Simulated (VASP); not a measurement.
# Si2W (MoSi2 type) (I4/mmm) in VASP: notebook

The runs below take Si2W (MoSi2 type) through relaxation of shape and atoms at fixed volume, relaxation of cell and atoms, with PBE.

All numbers are computed with VASP 6.6.1; they aren't measurements. Logs are shortened: lines on timing, memory, paths and dates and some standing lists are left out, and cuts for length are marked.

### Step 1. The cell of the first run

Symmetry: I4/mmm, No. 139, tetragonal system. The conventional cell has a = 3.094 Å, b = 3.094 Å, c = 7.542 Å, α = 90.00°, β = 90.00°, γ = 90.00°. Within 3.3 Å of W (site symmetry 4/mmm) lie 10 Si at 2.52 Å and 4 W at 3.09 Å. Within 3.3 Å of Si (site symmetry 4mm) lie 9 Si at 2.50 to 3.09 Å and 5 W at 2.52 Å.

### Step 2. Relaxation of shape and atoms at fixed volume, PBE

Input file INCAR:

```
PREC     = Accurate       # precision mode
ENCUT    = 600            # plane-wave cutoff, eV
EDIFF    = 1E-7           # SCF threshold, eV
ISMEAR   = -1             # smearing method
SIGMA    = 0.1            # smearing width, eV
LREAL    = False          # projectors in reciprocal space
LASPH    = True           # aspherical terms in the spheres
NELM     = 60             # most SCF steps
ALGO     = Normal         # electronic algorithm
ISIF     = 4              # what is computed and relaxed
LWAVE    = False          # write WAVECAR
LCHARG   = False          # write CHGCAR
GGA      = PE             # functional
IBRION   = 2              # ionic algorithm
NSW      = 50             # ionic steps
EDIFFG   = -0.005         # ionic threshold
```

Input file KPOINTS:

```
regular mesh
0
Gamma
  14 14 14
```

Input file POSCAR:

```
Si2W
1.0
   -1.5469917189      1.5469917189      3.7707594155
    1.5469917189     -1.5469917189      3.7707594155
    1.5469917189      1.5469917189     -3.7707594155
W Si
1 2
Direct
    0.0000000000      0.0000000000      0.0000000000
    0.3345059879      0.3345059879      0.0000000000
   -0.3345059879     -0.3345059879      0.0000000000
```

Potentials or basis: VASP PAW PBE potentials, release 64 (W_sv, Si).

Launch:

```sh
$ cat potpaw_PBE.64/W_sv/POTCAR potpaw_PBE.64/Si/POTCAR > POTCAR
$ mpirun -np 1 vasp_std > vasp.out
```

OUTCAR:

```text
PREC = Accurate
   ENCUT = 600
   EDIFF = 1E-7
   ISMEAR = -1
   LREAL = False
   LASPH = True
   NELM = 60
   ISIF = 4
   GGA = PE
   IBRION = 2
   NSW = 50
   EDIFFG = -0.005

 ion  position               nearest neighbor table
   1  0.000  0.000  0.000-   3 2.52   3 2.52   3 2.52   2 2.52   3 2.52   2 2.52   2 2.52   2 2.52
                             2 2.52   3 2.52
   2  0.335  0.335  0.000-   3 2.50   1 2.52   1 2.52   1 2.52   1 2.52   1 2.52   3 2.53   3 2.53
                             3 2.53   3 2.53
   3  0.665  0.665  0.000-   2 2.50   1 2.52   1 2.52   1 2.52   1 2.52   1 2.52   2 2.53   2 2.53
                             2 2.53   2 2.53

  LATTYP: Found a body centered tetragonal cell.
 ALAT       =     3.0939834378
 C/A-ratio  =     2.4374787334

  Lattice vectors:

 A1 = (  -1.5469917189,   1.5469917189,   3.7707594155)
 A2 = (   1.5469917189,  -1.5469917189,   3.7707594155)
 A3 = (   1.5469917189,   1.5469917189,  -3.7707594155)

Analysis of symmetry for initial positions (statically):
=====================================================================
 Subroutine PRICEL returns:
 Original cell was already a primitive cell.

 Routine SETGRP: Setting up the symmetry group for a
 body centered tetragonal supercell.

 Subroutine GETGRP returns: Found 16 space group operations
 (whereof 16 operations were pure point group operations)
 out of a pool of 16 trial point group operations.

The static configuration has the point symmetry D_4h.

Analysis of symmetry for dynamics (positions and initial velocities):
=====================================================================
 Subroutine PRICEL returns:
 Original cell was already a primitive cell.

 Routine SETGRP: Setting up the symmetry group for a
 body centered tetragonal supercell.

 Subroutine GETGRP returns: Found 16 space group operations
 (whereof 16 operations were pure point group operations)
 out of a pool of 16 trial point group operations.

The dynamic configuration has the point symmetry D_4h.

 Subroutine INISYM returns: Found 16 space group operations
 (whereof 16 operations are pure point group operations),
 and found     1 'primitive' translations

----------------------------------------------------------------------------------------

                                     Primitive cell

  volume of cell :      36.0965

  direct lattice vectors                    reciprocal lattice vectors
[... 110 lines left out ...]
  volume/ion in A,a.u.               =      12.03        81.20
  Fermi-wavevector in a.u.,A,eV,Ry     =   1.388015  2.622968 26.212785  1.926585
  Thomas-Fermi vector in A             =   2.512181
   LORBIT       =      0    0 simple, 1 ext, 2 COOP (PROOUT), +10 PAW based schemes
   GGA     = PE    functional components
   LHFCALC =     F    Hartree Fock is set to
   AEXX    =    0.0000 exact exchange contribution
   IVDW    =     0    specifies the selected vdW correction
   LEPSILON=     F    determine dielectric tensor
   LRPA    =     F    only Hartree local field effects (RPA)
 conjugate gradient relaxation of ions
 non-spin polarized calculation
  energy-cutoff  :      600.00
  volume of cell :       36.10
 maximum number of plane-waves:      1225
   NGX = 17   NGY = 17   NGZ = 17

--------------------------------------- Ionic step        1  -------------------------------------------

 number of electron      21.9999999 magnetization

 Free energy of the ion-electron system (eV)
  ---------------------------------------------------
  ext. energy  EPLUGINS =         0.00000000
  ---------------------------------------------------
  free energy    TOTEN  =       -24.30186085 eV

  energy without entropy =      -24.29388645  energy(sigma->0) =      -24.29787365

------------------------ aborting loop because EDIFF is reached ----------------------------------------

  FORCE on cell =-STRESS in cart. coord.  units (eV):
  Direction    XX          YY          ZZ          XY          YZ          ZX
  --------------------------------------------------------------------------------------
  -------------------------------------------------------------------------------------
  Total        8.0949086      8.0949086      9.2039790      0.0000000      0.0000000      0.0000000
  in kB      359.3004295    359.3004295    408.5276053      0.0000000      0.0000000      0.0000000
  external PRESSURE =     375.7094881 kB  Pullay stress =       0.0000000 kB
[... 135 lines left out ...]
--------------------------------------- Ionic step        5  -------------------------------------------

 number of electron      22.0000000 magnetization

 Free energy of the ion-electron system (eV)
  ---------------------------------------------------
  ext. energy  EPLUGINS =         0.00000000
  ---------------------------------------------------
  free energy    TOTEN  =       -24.31083783 eV

  energy without entropy =      -24.30217549  energy(sigma->0) =      -24.30650666

 E-fermi :  13.7026     XC(G=0): -13.0817

 val. band max:       13.6915555174   @ k =  -0.2857  -0.2857   0.2143
 cond. band min:      13.7066227981   @ k =  -0.3571   0.5000   0.3571
 fundamental gap:      0.0150672807
 Fermi energy:        13.7025680278

 k-point     1 :       0.0000    0.0000    0.0000
  band No.  band energies     occupation
      1     -59.9288      2.00000
      2     -24.3360      2.00000
      3     -24.2139      2.00000
      4     -24.2139      2.00000
      5      -1.4115      2.00000
      6       6.0697      2.00000
      7       9.7920      2.00000
      8       9.9379      2.00000
      9      10.5023      2.00000
     10      10.5023      2.00000
     11      14.4992      0.00069
     12      16.0904      0.00000
     13      17.1840      0.00000
     14      17.2853      0.00000
[... 401 lines left out ...]
      2     -24.4216      2.00000
      3     -24.3157      2.00000
      4     -24.2586      2.00000
      5       0.8126      2.00000
      6       5.4511      2.00000
      7       7.5322      2.00000
      8       9.4324      2.00000
      9      10.5268      2.00000
     10      10.7826      2.00000
     11      11.5612      2.00000
     12      16.0015      0.00000
     13      16.6243      0.00000
     14      17.9988      0.00000
     15      18.9102      0.00000

 [... further k-points ...]

------------------------ aborting loop because EDIFF is reached ----------------------------------------

  FORCE on cell =-STRESS in cart. coord.  units (eV):
  Direction    XX          YY          ZZ          XY          YZ          ZX
  --------------------------------------------------------------------------------------
  -------------------------------------------------------------------------------------
  Total        8.3151747      8.3151747      8.3157899      0.0000000     -0.0000000      0.0000000
  in kB      369.0771565    369.0771565    369.1044631      0.0000000     -0.0000000      0.0000000
  external PRESSURE =     369.0862587 kB  Pullay stress =       0.0000000 kB
[... 18 lines left out ...]
  FREE ENERGIE OF THE ION-ELECTRON SYSTEM (eV)
  ---------------------------------------------------
  free  energy   TOTEN  =       -24.3108378332 eV

  energy  without entropy=      -24.3021754907  energy(sigma->0) =      -24.30650666

 reached required accuracy - stopping structural energy minimisation
```

CONTCAR:

```text
Si2W
   1.00000000000000
    -1.5420304985169173    1.5420304985169173    3.7950619992645791
     1.5420304985169173   -1.5420304985169173    3.7950619992645791
     1.5420304985169173    1.5420304985169173   -3.7950619992645791
  W               Si
     1     2
Direct
     0.0000000000000000    0.0000000000000000    0.0000000000000000
     0.3325854011574533    0.3325854011574533    0.0000000000000000
     0.6674145988425466    0.6674145988425466    0.0000000000000000

  0.00000000E+00  0.00000000E+00  0.00000000E+00
  0.00000000E+00  0.00000000E+00  0.00000000E+00
  0.00000000E+00  0.00000000E+00  0.00000000E+00
```

Wall time 7 min (1 thread of Intel Xeon Platinum 8488C (Sapphire Rapids), shared host); peak memory 0.33 GiB.

Results:

| Property | Result |
| --- | --- |
| Free energy | -24.3108 eV |
| Energy gained by relaxing | 3.0 meV/atom |
| Ionic steps | 5 |
| Pressure after relaxing | 36.9 GPa |
| Band gap on the k mesh | zero (bands 11 and 12 overlap by 1.60 eV) |

Step by step:
```
step  energy change (eV)  largest force (eV/Å)  pressure (GPa)  volume (Å³)
   1              0.0000                0.3807           37.57        36.10
   2             -0.0060                0.0786           36.60        36.10
   3             -0.0086                0.0771           36.92        36.10
   4             -0.0088                0.0474           36.90        36.10
   5             -0.0090                0.0000           36.91        36.10
```

Final structure:
```
CELL_PARAMETERS angstrom
-1.54203 1.54203 3.79506
1.54203 -1.54203 3.79506
1.54203 1.54203 -3.79506
ATOMIC_POSITIONS crystal
W 0.00000 0.00000 0.00000
Si 0.33259 0.33259 0.00000
Si 0.66741 0.66741 0.00000
```

Caveat: spin-orbit coupling is left out, which moves the levels of the heavy elements.

### Step 3. Relaxation of cell and atoms, PBE

This run uses another cell than the first one, of 12.38 Å³/atom.

Input file INCAR:

```
PREC = Accurate
ENCUT = 600
EDIFF = 1E-6
ISMEAR = -1
SIGMA = 0.1
LREAL = F
LASPH = T
NELM = 60
ALGO = Normal
ISIF = 3
LWAVE = F
LCHARG = F
GGA = PE
IBRION = 2
NSW = 60
EDIFFG = -0.005
```

KPOINTS is that of step 2.

Input file POSCAR:

```
Si2W
1.0
   -1.5592157582      1.5592157582      3.8200786076
    1.5592157582     -1.5592157582      3.8200786076
    1.5592157582      1.5592157582     -3.8200786076
W Si
1 2
Direct
    0.0000000000      0.0000000000      0.0000000000
    0.3350000000      0.3350000000      0.0000000000
   -0.3350000000     -0.3350000000      0.0000000000
```

Potentials or basis: VASP PAW PBE potentials, release 64 (W_sv, Si).

Launch:

```sh
$ cat potpaw_PBE.64/W_sv/POTCAR potpaw_PBE.64/Si/POTCAR > POTCAR
$ mpirun -np 1 vasp_std > vasp.out
```

Run time: 13 min. Hardware: 1 thread of Intel Xeon Platinum 8488C (Sapphire Rapids), shared host; peak memory 0.33 GiB.

Results (log left out):

```yaml
Free_energy: -24.8190 eV
Relaxed_volume: 13.68 Å³/atom
Relaxed_cell: a = 4.550 Å, b = 4.550 Å, c = 4.550 Å, α = 138.42°, β = 138.42°, γ = 60.26°
Space_group_after_relaxing_to_0.1_Å: I4/mmm (No. 139)
Energy_gained_by_relaxing: 101.8 meV/atom
Ionic_steps: 11
Pressure_after_relaxing: 0.0 GPa
Band_gap_on_the_k_mesh: zero (bands 11 and 12 overlap by 1.24 eV)
```

Forces in eV/Å, atoms in the order of the input:
```
W    0.000  0.000  0.000
Si   0.000  0.000  0.002
Si   0.000  0.000 -0.002
```

Step by step:
```csv
step,energy change (eV),largest force (eV/Å),pressure (GPa),volume (Å³)
1,0.0000,0.3934,27.36,37.15
2,0.6037,0.5556,-27.60,49.72
3,-0.3027,0.0900,-1.29,41.25
4,-0.3037,0.0708,-0.13,41.03
5,-0.3037,0.0642,0.32,40.95
6,-0.3051,0.0134,0.26,41.00
7,-0.3052,0.0258,0.27,40.99
8,-0.3053,0.0114,-0.33,41.10
9,-0.3053,0.0185,-0.04,41.05
10,-0.3053,0.0176,-0.06,41.05
11,-0.3053,0.0024,-0.01,41.04
```

Final structure:
```
W Si
1.0
    -1.61482    1.61482    3.93500
     1.61482   -1.61482    3.93500
     1.61482    1.61482   -3.93500
W Si
1 2
Direct
  0.00000 0.00000 0.00000
  0.33449 0.33449 0.00000
  0.66551 0.66551 0.00000
```

Levels at points of the mesh, in eV from the Fermi level:
```tsv
k point	band 9	band 10	band 11	band 12	band 13	band 14
(0.00, 0.00, 0.00)	-2.81	-2.81	0.60	2.64	2.98	3.03
(0.50, 0.00, 0.00)	-2.75	-2.72	-0.42	2.64	2.75	3.90
(0.50, 0.50, 0.00)	-4.96	-3.20	-1.75	2.72	2.90	3.06
(0.50, 0.50, 0.50)	-0.85	-0.85	-0.49	-0.49	0.77	4.43
```

Caveat: spin-orbit coupling is left out, which moves the levels of the heavy elements.

### Step 4. Relaxation of shape and atoms at fixed volume, PBE

This run uses another cell than the first one, of 8.48 Å³/atom.

Input file INCAR:

```
PREC = Accurate
ENCUT = 600
EDIFF = 1E-6
ISMEAR = -1
SIGMA = 0.1
LREAL = False
LASPH = True
NELM = 60
ALGO = Normal
ISIF = 4
LWAVE = False
LCHARG = False
GGA = PE
IBRION = 2
NSW = 50
EDIFFG = -0.005
```

KPOINTS is that of step 3.

Input file POSCAR:

```
Si2W
1.0
   -1.3765468428      1.3765468428      3.3553036549
    1.3765468428     -1.3765468428      3.3553036549
    1.3765468428      1.3765468428     -3.3553036549
W Si
1 2
Direct
    0.0000000000      0.0000000000      0.0000000000
    0.3345059879      0.3345059879      0.0000000000
   -0.3345059879     -0.3345059879      0.0000000000
```

Launch:

```sh
$ cat potpaw_PBE.64/W_sv/POTCAR potpaw_PBE.64/Si/POTCAR > POTCAR
$ mpirun -np 1 vasp_std > vasp.out
```

Run time: 12 min. Hardware: 1 thread of Intel Xeon Platinum 8488C (Sapphire Rapids), shared host; peak memory 0.28 GiB.

The run converged. Its results:

```
Free energy                  : -15.6271 eV
Energy gained by relaxing    : 57.6 meV/atom
Ionic steps                  : 10
Pressure after relaxing      : 283.9 GPa
Largest force after relaxing : 0.003 eV/Å
Band gap on the k mesh       : zero (bands 11 and 12 overlap by 2.70 eV)
```

Forces in eV/Å, atoms in the order of the input:
```
W    0.000  0.000  0.000
Si   0.000  0.000  0.003
Si   0.000  0.000 -0.003
```

The path:
```
step  energy change (eV)  largest force (eV/Å)  pressure (GPa)  volume (Å³)
   1              0.0000                1.9620          289.54        25.43
   2              0.0959                2.3476          278.90        25.43
   3             -0.1715                0.2791          283.82        25.43
   4             -0.1718                0.2210          283.96        25.43
   5             -0.1718                0.1871          284.05        25.43
   6             -0.1680                0.4348          283.69        25.43
   7             -0.1728                0.0153          283.90        25.43
   8             -0.1728                0.0113          283.93        25.43
   9             -0.1728                0.0097          283.87        25.43
  10             -0.1728                0.0033          283.88        25.43
```

Final structure:
```xyz
3
Lattice="-1.3558 1.3558 3.4588 1.3558 -1.3558 3.4588 1.3558 1.3558 -3.4588" Properties=species:S:1:pos:R:3 pbc="T T T"
W     0.0000    0.0000    0.0000
Si    0.0000    0.0000    2.2731
Si    0.0000    0.0000    4.6446
```

Levels at points of the mesh, in eV from the Fermi level:
```tsv
k point	band 9	band 10	band 11	band 12	band 13	band 14
(0.00, 0.00, 0.00)	-4.16	-3.52	0.48	1.62	5.75	5.75
(0.50, 0.00, 0.00)	-5.12	-3.92	-1.17	3.89	4.10	5.47
(0.50, 0.50, 0.00)	-6.08	-5.24	-0.56	4.43	4.49	5.65
(0.50, 0.50, 0.50)	-1.00	-1.00	-0.25	-0.25	2.02	5.56
```

Caveat: spin-orbit coupling is left out, which moves the levels of the heavy elements.

(Part 1 of 2 ends here.)

The gap in the log of VASP goes by the Fermi energy; the results here count the filled bands.